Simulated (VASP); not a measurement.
# ZnO in VASP: single point with PBE+D3(BJ)

Aim: the single point of ZnO with PBE+D3(BJ).

Everything below comes from runs of VASP 6.6.1. Logs are shortened: lines on timing, memory, paths and dates and some standing lists are left out, and cuts for length are marked.

## 1. The cell of the first run

The cell holds a slab with vacuum, 4 atoms: a = 3.272 Å, b = 3.272 Å, c = 17.500 Å, α = 90.00°, β = 90.00°, γ = 120.00°.

## 2. Single point, PBE+D3(BJ)

File INCAR:

```
SYSTEM = ZnO
  PREC = Accurate
  ENCUT = 520
  EDIFF = 1E-6
  ISMEAR = 0
  SIGMA = 0.05
  LREAL = .FALSE.
  LASPH = .TRUE.
  NELM = 120
  ALGO = Normal
  ISIF = 2
  LWAVE = .FALSE.
  LCHARG = .TRUE.
  LDIPOL = .TRUE.
  IDIPOL = 3
  DIPOL = 0.5 0.5 0.372
  GGA = PE
  IVDW = 12
  LELF = .TRUE.
  LVHAR = .TRUE.
  LVACPOTAV = .TRUE.
  NBANDS = 26
  GGA_COMPAT = .FALSE.
  NELMDL = -8
```

File KPOINTS:

```
regular mesh
0
G
  11 11 1
  0 0 0
```

File POSCAR:

```
ZnO
1.0
    3.2718507611      0.0000000000      0.0000000000
   -1.6359253806      2.8335058765      0.0000000000
    0.0000000000      0.0000000000     17.5000000000
Zn O
2 2
Direct
    0.3333333333      0.6666666667      0.2571428571
    1.0000000000      0.0000000000      0.4868571429
    0.6666666667      0.3333333333      0.2571428571
    1.3333333333     -0.3333333333      0.4868571429
```

Potentials or basis: VASP PAW PBE potentials, release 64 (Zn, O).

Run with:

```sh
$ cat potpaw_PBE.64/Zn/POTCAR potpaw_PBE.64/O/POTCAR > POTCAR
$ mpirun -np 1 vasp_std > vasp.out
```

OUTCAR:

```text
SYSTEM = ZnO
   PREC = Accurate
   ENCUT = 520
   EDIFF = 1E-6
   ISMEAR = 0
   LREAL = .FALSE.
   LASPH = .TRUE.
   NELM = 120
   ISIF = 2
   GGA = PE
   IVDW = 12
   NELMDL = -8
 IVDW          = 12

 ion  position               nearest neighbor table
   1  0.333  0.667  0.257-   3 1.89   3 1.89   3 1.89
   2  0.000  0.000  0.487-   4 1.89   4 1.89   4 1.89
   3  0.667  0.333  0.257-   1 1.89   1 1.89   1 1.89
   4  0.333  0.667  0.487-   2 1.89   2 1.89   2 1.89

  LATTYP: Found a hexagonal cell.
 ALAT       =     3.2718507611
 C/A-ratio  =     5.3486547150

  Lattice vectors:

 A1 = (   3.2718507611,   0.0000000000,   0.0000000000)
 A2 = (  -1.6359253806,   2.8335058765,   0.0000000000)
 A3 = (   0.0000000000,   0.0000000000,  17.5000000000)

Analysis of symmetry for initial positions (statically):
=====================================================================
 Subroutine PRICEL returns:
 Original cell was already a primitive cell.

 Routine SETGRP: Setting up the symmetry group for a
 hexagonal supercell.

 Subroutine GETGRP returns: Found  6 space group operations
 (whereof  6 operations were pure point group operations)
 out of a pool of 24 trial point group operations.

The static configuration has the point symmetry C_3v.

Analysis of symmetry for dynamics (positions and initial velocities):
=====================================================================
 Subroutine PRICEL returns:
 Original cell was already a primitive cell.

 Routine SETGRP: Setting up the symmetry group for a
 hexagonal supercell.

 Subroutine GETGRP returns: Found  6 space group operations
 (whereof  6 operations were pure point group operations)
 out of a pool of 24 trial point group operations.

The dynamic configuration has the point symmetry C_3v.

 Subroutine INISYM returns: Found  6 space group operations
 (whereof  6 operations are pure point group operations),
 and found     1 'primitive' translations

----------------------------------------------------------------------------------------

                                     Primitive cell

  volume of cell :     162.2391

  direct lattice vectors                    reciprocal lattice vectors
     3.271850761  0.000000000  0.000000000     0.305637412  0.176459842  0.000000000
    -1.635925381  2.833505876  0.000000000     0.000000000  0.352919685  0.000000000
     0.000000000  0.000000000 17.500000000     0.000000000  0.000000000  0.057142857

  length of vectors
     3.271850761  3.271850761 17.500000000     0.352919685  0.352919685  0.057142857
[... 80 lines left out ...]
   IBRION =     -1    ionic relax: 0-MD 1-quasi-New 2-CG
   NFREE  =      0    steps in history (QN), initial steepest desc. (CG)
   ISIF   =      2    stress and relaxation
   ISYM   =      2    0-nonsym 1-usesym 2-fastsym
   POTIM  = 0.5000    time-step for ionic-motion
   TEBEG  =    0.0;   TEEND  =   0.0 temperature during run
   PSTRESS=    0.0 pullay stress
   NELECT =      36.0000    total number of electrons
   NUPDOWN=      -1.0000    fix difference up-down
   EMIN   =  10.00;   EMAX   =-10.00  energy-range for DOS
   EFERMI =   0.00;   METHOD = LEGACY
   ISMEAR =     0;   SIGMA  =   0.05  broadening in eV -4-tet -1-fermi 0-gaus
   EFERMI_NEDOS =   21; number of points for ismear=-14 and -15
   IALGO  =     38    algorithm
   IMIX   =      4    mixing-type and parameters
     AMIX     =   0.40;   BMIX     =  1.00
     AMIX_MAG =   1.60;   BMIX_MAG =  1.00
  volume/ion in A,a.u.               =      40.56       273.71
  Fermi-wavevector in a.u.,A,eV,Ry     =   0.991114  1.872935 13.365108  0.982308
  Thomas-Fermi vector in A             =   2.122833
   LORBIT       =      0    0 simple, 1 ext, 2 COOP (PROOUT), +10 PAW based schemes
   GGA     = PE    functional components
   LHFCALC =     F    Hartree Fock is set to
   AEXX    =    0.0000 exact exchange contribution
   IVDW    =    12    specifies the selected vdW correction
   LEPSILON=     F    determine dielectric tensor
   LRPA    =     F    only Hartree local field effects (RPA)
 non-spin polarized calculation
 Gauss-broadening in eV      SIGMA  =   0.05
  energy-cutoff  :      520.00
  volume of cell :      162.24
 maximum number of plane-waves:      4412
   NGX = 13   NGY = 13   NGZ = 65

 number of electron      36.0000043 magnetization

 dipolmoment           0.000000      0.000000     -0.002621 electrons x Angstroem

 Free energy of the ion-electron system (eV)
  ---------------------------------------------------
  ext. energy  EPLUGINS =         0.00000000
  ---------------------------------------------------
  free energy    TOTEN  =       -16.97452541 eV

  energy without entropy =      -16.97452541  energy(sigma->0) =      -16.97452541

 E-fermi :  -3.0692     XC(G=0):  -4.1931

 val. band max:       -3.2956070817   @ k =   0.0000   0.0000   0.0000
 cond. band min:      -1.9878387295   @ k =   0.0000   0.0000   0.0000
 fundamental gap:      1.3077683522
 Fermi energy:        -3.0691745675

 k-point     1 :       0.0000    0.0000    0.0000
  band No.  band energies     occupation
      1     -20.8836      2.00000
      2     -20.8329      2.00000
      3      -9.5166      2.00000
      4      -9.5166      2.00000
      5      -9.4688      2.00000
      6      -9.4688      2.00000
[... 453 lines left out ...]
     25       6.2410      0.00000
     26       7.0390      0.00000

------------------------ aborting loop because EDIFF is reached ----------------------------------------

 Edisp (eV)   -0.42818

 E8    (eV) :    -0.1660

  FORCE on cell =-STRESS in cart. coord.  units (eV):
  Direction    XX          YY          ZZ          XY          YZ          ZX
  --------------------------------------------------------------------------------------
  -------------------------------------------------------------------------------------
  Total       0.41877     0.41877    -0.46255    -0.00000     0.00000     0.00000
  in kB       4.13557     4.13557    -4.56786    -0.00000     0.00000     0.00000
  external pressure =        1.23 kB  Pullay stress =        0.00 kB

 VOLUME and BASIS-vectors are now :
 -----------------------------------------------------------------------------
  energy-cutoff  :      520.00
  volume of cell :      162.24
      direct lattice vectors                 reciprocal lattice vectors
     3.271850761  0.000000000  0.000000000     0.305637412  0.176459842  0.000000000
    -1.635925381  2.833505876  0.000000000     0.000000000  0.352919685  0.000000000
     0.000000000  0.000000000 17.500000000     0.000000000  0.000000000  0.057142857

 POSITION                                       TOTAL-FORCE (eV/Angst)
 -----------------------------------------------------------------------------------
     -0.00000      1.88900      4.50000        -0.000000     -0.000000      0.091119
      0.00000      0.00000      8.52000         0.000000     -0.000000     -0.083088
      1.63593      0.94450      4.50000         0.000000     -0.000000      0.011333
     -0.00000      1.88900      8.52000        -0.000000      0.000000     -0.019363
 -----------------------------------------------------------------------------------
    total drift:                                0.000011     -0.000005     -0.001463

  FREE ENERGIE OF THE ION-ELECTRON SYSTEM (eV)
  ---------------------------------------------------
  free  energy   TOTEN  =       -17.4027080357 eV

  energy  without entropy=      -17.4027080357  energy(sigma->0) =      -17.40270804

 vacuum level on the upper side and lower side of the slab         1.826         1.877
```

Run time: 1.9 min. Hardware: 1 thread of AMD EPYC 7R43 (Zen 3), shared host; peak memory 0.26 GiB.

What came out:

```yaml
Free_energy: -17.4027 eV
Largest_force: 0.091 eV/Å
Band_gap_on_the_k_mesh: 1.31 eV
Dispersion_energy_per_atom: -0.107 eV
```

Forces on the atoms (eV/Å):
```
Zn   0.000  0.000  0.091
Zn   0.000  0.000 -0.083
O    0.000  0.000  0.011
O    0.000  0.000 -0.019
```

Levels at points of the mesh, in eV from the valence-band top:
```
           k point  band 16  band 17  band 18  band 19  band 20  band 21
(0.00, 0.00, 0.00)    -0.05     0.00     0.00     1.31     2.13     4.47
```
